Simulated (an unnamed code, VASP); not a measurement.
IrO2 in VASP and in the unnamed code

```
Ir O
1.0
     4.49900    0.00000    0.00000
     0.00000    4.49900    0.00000
     0.00000    0.00000    3.14600
Ir O
2 4
Cartesian
  0.0000 0.0000 0.0000
  2.2495 2.2495 1.5730
  1.3853 1.3853 0.0000
  0.8642 3.6348 1.5730
  3.1137 3.1137 0.0000
  3.6348 0.8642 1.5730
```

Alike in both runs: functional PBE; k mesh 10 × 10 × 15; occupations fermi-dirac, width 0.05 eV; collinear spin.

The unnamed code relaxed the structure, and its values are those at the end. VASP's run is a single point on that final structure, the one shown.

```csv
,VASP,unnamed code
version,VASP 6.6.1,unnamed code
potentials or method,"VASP PAW PBE potentials, release 64 (Ir, O)","plane-wave PAW, scalar-relativistic"
plane-wave cutoff (eV),600,420
valence electrons in the cell,42,58
```

```tsv
	VASP	unnamed code	unnamed code less VASP
pressure (GPa)	9.7	7.2	-2.41
net moment per atom (μB)	0.00	0.00	0.000
```

With one functional, cell and mesh, what is left measures potentials, basis and numerics. VASP's potentials hold 42 valence electrons a cell and the unnamed code's 58, so a difference there can come from the potentials and not from the codes. The unnamed code's warnings: seeded moment not kept, stress scf threshold loose.

Neither program's run includes spin-orbit coupling.

Cost of the runs:

|  | VASP | unnamed code |
| --- | --- | --- |
| wall time | not given | 55 s |
| run on | 4 cores (one MPI rank each) | 1 thread |
| processor | Intel Xeon Platinum 8488C (Sapphire Rapids) | Intel Xeon 6975P-C (Granite Rapids) |
| launch command | `mpirun -np 4 vasp_std > vasp.out` | `dft run input.yaml --threads 1 --pin off --max-ram 3072MiB --backend cpu --events-out ev --progress --plain --runs-dir out` |

Each time is that of a single run on a host shared with other jobs, which can slow it. The unnamed code's time covers its whole relaxation, of 4 steps. The unnamed code was a development build.
